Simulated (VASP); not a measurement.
# SnH2 (R-3m) in VASP: single point with PBE

Aim: the single point of SnH2 with PBE.

Program: VASP 6.6.1. These are calculated values, not measurements. Logs are shortened: lines on timing, memory, paths and dates and some standing lists are left out, and cuts for length are marked.

## 1. The cell of the first run

It takes space group R-3m (No. 166, trigonal). Conventional cell: a = 3.105 Å, b = 3.105 Å, c = 14.069 Å, α = 90.00°, β = 90.00°, γ = 120.00°. Sn (site symmetry -3m) has 6 H at 2.14 Å within 2.8 Å. Within 2.8 Å of H (site symmetry 3m) lie 3 Sn at 2.14 Å.

## 2. Single point, PBE

INCAR

```
  PREC = Accurate
  ENCUT = 520
  EDIFF = 1E-7
  ISMEAR = 0
  SIGMA = 0.1
  LREAL = False
  LASPH = True
  NELM = 60
  ALGO = Normal
  ISIF = 2
  LWAVE = False
  LCHARG = False
  GGA = PE
  NBANDS = 15
```

KPOINTS

```
Automatic mesh
0
Gamma
  6 6 6
```

POSCAR

```
SnH2
1.0
    1.5526972443      0.8964501720      4.6895428777
   -1.5526972443      0.8964501720      4.6895428777
    0.0000000000     -1.7929003439      4.6895428777
Sn H
1 2
Direct
    0.0000000000      0.0000000000      0.0000000000
    0.7500000000      0.7500000000      0.7500000000
    0.2500000000      0.2500000000      0.2500000000
```

Potentials or basis: VASP PAW PBE potentials, release 64 (Sn_d, H).

Run with:

```
cat potpaw_PBE.64/Sn_d/POTCAR potpaw_PBE.64/H/POTCAR > POTCAR
mpirun -np 1 vasp_std > vasp.out
```

OUTCAR:

```text
PREC = Accurate
   ENCUT = 520
   EDIFF = 1E-7
   ISMEAR = 0
   LREAL = False
   LASPH = True
   NELM = 60
   ISIF = 2
   GGA = PE

 ion  position               nearest neighbor table
   1  0.000  0.000  0.000-   2 2.14   3 2.14   2 2.14   2 2.14   3 2.14   3 2.14
   2  0.750  0.750  0.750-   1 2.14   1 2.14   1 2.14
   3  0.250  0.250  0.250-   1 2.14   1 2.14   1 2.14

  LATTYP: Found a trigonal (rhomboedric) cell.
 ALAT       =     5.0205880179
 COS(alpha) =     0.8087090651

  Lattice vectors:

 A1 = (   1.5526972443,   0.8964501720,   4.6895428777)
 A2 = (  -1.5526972443,   0.8964501720,   4.6895428777)
 A3 = (   0.0000000000,  -1.7929003439,   4.6895428777)

Analysis of symmetry for initial positions (statically):
=====================================================================
 Subroutine PRICEL returns:
 Original cell was already a primitive cell.

 Routine SETGRP: Setting up the symmetry group for a
 trigonal (rhombohedral) supercell.

 Subroutine GETGRP returns: Found 12 space group operations
 (whereof 12 operations were pure point group operations)
 out of a pool of 12 trial point group operations.

The static configuration has the point symmetry D_3d.

Analysis of symmetry for dynamics (positions and initial velocities):
=====================================================================
 Subroutine PRICEL returns:
 Original cell was already a primitive cell.

 Routine SETGRP: Setting up the symmetry group for a
 trigonal (rhombohedral) supercell.

 Subroutine GETGRP returns: Found 12 space group operations
 (whereof 12 operations were pure point group operations)
 out of a pool of 12 trial point group operations.

The dynamic configuration has the point symmetry D_3d.

 Subroutine INISYM returns: Found 12 space group operations
 (whereof 12 operations are pure point group operations),
 and found     1 'primitive' translations

----------------------------------------------------------------------------------------

                                     Primitive cell

  volume of cell :      39.1647

  direct lattice vectors                    reciprocal lattice vectors
     1.552697244  0.896450172  4.689542878     0.322020279  0.185918495  0.071080133
    -1.552697244  0.896450172  4.689542878    -0.322020279  0.185918495  0.071080133
     0.000000000 -1.792900344  4.689542878     0.000000000 -0.371836990  0.071080133

  length of vectors
     5.020588018  5.020588018  5.020588018     0.378569851  0.378569851  0.378569851

  position of ions in fractional coordinates (direct lattice)
     0.000000000  0.000000000  0.000000000
     0.750000000  0.750000000  0.750000000
     0.250000000  0.250000000  0.250000000

  ion indices of the primitive-cell ions
   primitive index   ion index
                 1           1
                 2           2
                 3           3

----------------------------------------------------------------------------------------

 KPOINTS: Automatic mesh

Automatic generation of k-mesh.
 Grid dimensions read from file:
 generate k-points for:    6    6    6

 Generating k-lattice:

  Cartesian coordinates                     Fractional coordinates (reciprocal lattice)
     0.053670047  0.030986416  0.011846689     0.166666667  0.000000000 -0.000000000
    -0.053670047  0.030986416  0.011846689     0.000000000  0.166666667 -0.000000000
     0.000000000 -0.061972832  0.011846689    -0.000000000 -0.000000000  0.166666667

  Length of vectors
     0.063094975  0.063094975  0.063094975

  Shift w.r.t. Gamma in fractional coordinates (k-lattice)
     0.000000000  0.000000000  0.000000000

 Subroutine IBZKPT returns following result:
 ===========================================

 Found     32 irreducible k-points:

 Following reciprocal coordinates:
            Coordinates               Weight
  0.000000  0.000000  0.000000      1.000000
  0.166667 -0.000000  0.000000      6.000000
  0.333333 -0.000000  0.000000      6.000000
  0.500000 -0.000000 -0.000000      3.000000
  0.166667  0.166667  0.000000      6.000000
  0.333333  0.166667  0.000000     12.000000
[... 16 lines left out ...]
  0.500000  0.500000  0.166667      6.000000
 -0.333333  0.500000  0.166667     12.000000
 [... further k-points ...]
   k-points           NKPTS =     32   k-points in BZ     NKDIM =     32   number of bands    NBANDS=     15
   number of dos      NEDOS =    301   number of ions     NIONS =      3
   total plane-waves  NPLWV =  64000
   dimension x,y,z NGX =    40 NGY =   40 NGZ =   40
   dimension x,y,z NGXF=    80 NGYF=   80 NGZF=   80
   ions per type =               1   2
   NGX,Y,Z   is equivalent  to a cutoff of  13.25, 13.25, 13.25 a.u.
   NGXF,Y,Z  is equivalent  to a cutoff of  26.49, 26.49, 26.49 a.u.
 SYSTEM =  unknown system
   PREC   = accura    normal or accurate (medium, high low for compatibility)
   ISTART =      0    job   : 0-new  1-cont  2-samecut
   ICHARG =      2    charge: 1-file 2-atom 10-const
   ISPIN  =      1    spin polarized calculation?
   LNONCOLLINEAR =      F non collinear calculations
   LSORBIT =      F    spin-orbit coupling
   LASPH  =      T    aspherical Exc in radial PAW
   ENCUT  =  520.0 eV  38.22 Ry    6.18 a.u.   9.33  9.33  9.33*2*pi/ulx,y,z
   NELM   =     60;   NELMIN=  2; NELMDL= -5     # of ELM steps
   EDIFF  = 0.1E-06   stopping-criterion for ELM
   LREAL  =      F    real-space projection
   EDIFFG = 0.1E-05   stopping-criterion for IOM
   NSW    =      0    number of steps for IOM
   IBRION =     -1    ionic relax: 0-MD 1-quasi-New 2-CG
   NFREE  =      0    steps in history (QN), initial steepest desc. (CG)
   ISIF   =      2    stress and relaxation
   ISYM   =      2    0-nonsym 1-usesym 2-fastsym
   POTIM  = 0.5000    time-step for ionic-motion
   TEBEG  =    0.0;   TEEND  =   0.0 temperature during run
   PSTRESS=    0.0 pullay stress
   NELECT =      16.0000    total number of electrons
   NUPDOWN=      -1.0000    fix difference up-down
   EMIN   =  10.00;   EMAX   =-10.00  energy-range for DOS
   EFERMI =   0.00;   METHOD = LEGACY
   ISMEAR =     0;   SIGMA  =   0.10  broadening in eV -4-tet -1-fermi 0-gaus
   EFERMI_NEDOS =   21; number of points for ismear=-14 and -15
   IALGO  =     38    algorithm
   IMIX   =      4    mixing-type and parameters
     AMIX     =   0.40;   BMIX     =  1.00
     AMIX_MAG =   1.60;   BMIX_MAG =  1.00
  volume/ion in A,a.u.               =      13.05        88.10
  Fermi-wavevector in a.u.,A,eV,Ry     =   1.214740  2.295525 20.076658  1.475593
  Thomas-Fermi vector in A             =   2.350150
   LORBIT       =      0    0 simple, 1 ext, 2 COOP (PROOUT), +10 PAW based schemes
   GGA     = PE    functional components
   LHFCALC =     F    Hartree Fock is set to
   AEXX    =    0.0000 exact exchange contribution
   IVDW    =     0    specifies the selected vdW correction
   LEPSILON=     F    determine dielectric tensor
   LRPA    =     F    only Hartree local field effects (RPA)
 non-spin polarized calculation
 Gauss-broadening in eV      SIGMA  =   0.10
  energy-cutoff  :      520.00
  volume of cell :       39.16
 maximum number of plane-waves:      1065
 NGX is ok and might be reduce to    40

 number of electron      15.9999998 magnetization

 Free energy of the ion-electron system (eV)
  ---------------------------------------------------
  ext. energy  EPLUGINS =         0.00000000
  ---------------------------------------------------
  free energy    TOTEN  =        -8.05002522 eV

  energy without entropy =       -8.03685569  energy(sigma->0) =       -8.04344045

 E-fermi :   5.6827     XC(G=0):  -9.2779

 val. band max:        5.6471815098   @ k =   0.3333   0.1667   0.0000
 cond. band min:       5.6843484711   @ k =  -0.1667   0.3333   0.1667
 fundamental gap:      0.0371669613
 Fermi energy:         5.6827067871

 k-point     1 :       0.0000    0.0000    0.0000
  band No.  band energies     occupation
      1     -16.3754      2.00000
      2     -16.3754      2.00000
      3     -16.3292      2.00000
      4     -16.1105      2.00000
      5     -16.1105      2.00000
      6      -6.9015      2.00000
      7      -0.3158      2.00000
      8       5.6106      1.69242
      9      12.2762      0.00000
     10      13.8216      0.00000
     11      14.3356      0.00000
     12      14.3356      0.00000
     13      17.9590      0.00000
     14      17.9590      0.00000
     15      19.4473      0.00000

 k-point     2 :       0.1667   -0.0000    0.0000
  band No.  band energies     occupation
      1     -16.4053      2.00000
      2     -16.3012      2.00000
      3     -16.2679      2.00000
      4     -16.1591      2.00000
      5     -16.1203      2.00000
      6      -6.3069      2.00000
      7       0.1783      2.00000
      8       6.0280      0.00000
      9       9.0623      0.00000
     10      11.2261      0.00000
     11      12.3938      0.00000
     12      14.2221      0.00000
     13      16.4748      0.00000
     14      18.9757      0.00000
     15      20.9134      0.00000

 k-point     3 :       0.3333   -0.0000    0.0000
  band No.  band energies     occupation
      1     -16.4754      2.00000
      2     -16.2529      2.00000
      3     -16.1501      2.00000
      4     -16.1406      2.00000
      5     -16.1393      2.00000
      6      -4.4933      2.00000
      7       1.0520      2.00000
      8       4.1314      2.00000
      9       7.1593      0.00000
     10       9.2209      0.00000
     11      10.3487      0.00000
     12      13.3300      0.00000
     13      13.8033      0.00000
     14      17.6333      0.00000
     15      17.9646      0.00000
[... 343 lines left out ...]
 k-point    23 :       0.5000    0.5000    0.1667
  band No.  band energies     occupation
      1     -16.4758      2.00000
      2     -16.2535      2.00000
      3     -16.1500      2.00000
      4     -16.1392      2.00000
      5     -16.1388      2.00000
      6      -4.2679      2.00000
      7       0.3182      2.00000
      8       3.8512      2.00000
      9       7.1367      0.00000
     10      10.1393      0.00000
     11      11.8864      0.00000
     12      12.7585      0.00000
     13      15.1967      0.00000
     14      17.5058      0.00000
     15      18.7734      0.00000

 k-point    24 :      -0.3333    0.5000    0.1667
  band No.  band energies     occupation
      1     -16.4225      2.00000
      2     -16.2725      2.00000
      3     -16.1796      2.00000
      4     -16.1648      2.00000
      5     -16.0761      2.00000
      6      -2.4451      2.00000
      7       0.4278      2.00000
      8       2.7367      2.00000
      9       5.4348      1.99955
     10       7.8466      0.00000
     11      10.7107      0.00000
     12      14.7840      0.00000
     13      15.7061      0.00000
     14      17.1644      0.00000
     15      17.5772      0.00000

 [... further k-points ...]

------------------------ aborting loop because EDIFF is reached ----------------------------------------

  FORCE on cell =-STRESS in cart. coord.  units (eV):
  Direction    XX          YY          ZZ          XY          YZ          ZX
  --------------------------------------------------------------------------------------
  -------------------------------------------------------------------------------------
  Total        5.5642290      5.5642290     -1.1929466      0.0000000     -0.0000000      0.0000000
  in kB      227.6254815    227.6254815    -48.8019193      0.0000000     -0.0000000      0.0000000
  external PRESSURE =     135.4830146 kB  Pullay stress =       0.0000000 kB

 VOLUME and BASIS-vectors are now :
 -----------------------------------------------------------------------------
  energy-cutoff  :      520.00
  volume of cell :       39.16
      direct lattice vectors                 reciprocal lattice vectors
     1.552697244  0.896450172  4.689542878     0.322020279  0.185918495  0.071080133
    -1.552697244  0.896450172  4.689542878    -0.322020279  0.185918495  0.071080133
     0.000000000 -1.792900344  4.689542878     0.000000000 -0.371836990  0.071080133

 POSITION                                       TOTAL-FORCE (eV/Angst)
 -----------------------------------------------------------------------------------
      0.00000      0.00000      0.00000         0.000000      0.000000      0.000000
      0.00000      0.00000     10.55147        -0.000000     -0.000000     -0.232923
      0.00000      0.00000      3.51716        -0.000000      0.000000      0.232923
 -----------------------------------------------------------------------------------
    total drift:                                0.000000      0.000000     -0.000000

  FREE ENERGIE OF THE ION-ELECTRON SYSTEM (eV)
  ---------------------------------------------------
  free  energy   TOTEN  =        -8.0500252204 eV

  energy  without entropy=       -8.0368556875  energy(sigma->0) =       -8.04344045
```

Run time: 48 s. Hardware: 1 thread of Intel Xeon 8481C, shared host; peak memory 0.23 GiB.

What came out:

- Free energy: -8.0500 eV
- Pressure: 13.5 GPa
- Largest force: 0.233 eV/Å
- Band gap on the k mesh: zero (bands 8 and 9 overlap by 4.53 eV)

Forces on the atoms (eV/Å):
```
Sn   0.000  0.000  0.000
H    0.000  0.000 -0.233
H    0.000  0.000  0.233
```

Caveat: the k points lie up to 0.40 Å⁻¹ apart, too coarse for converged energies and pressures of a metal; spin-orbit coupling is left out, which moves the levels of the heavy elements.

The gap in the log of VASP goes by the Fermi energy; the results here count the filled bands.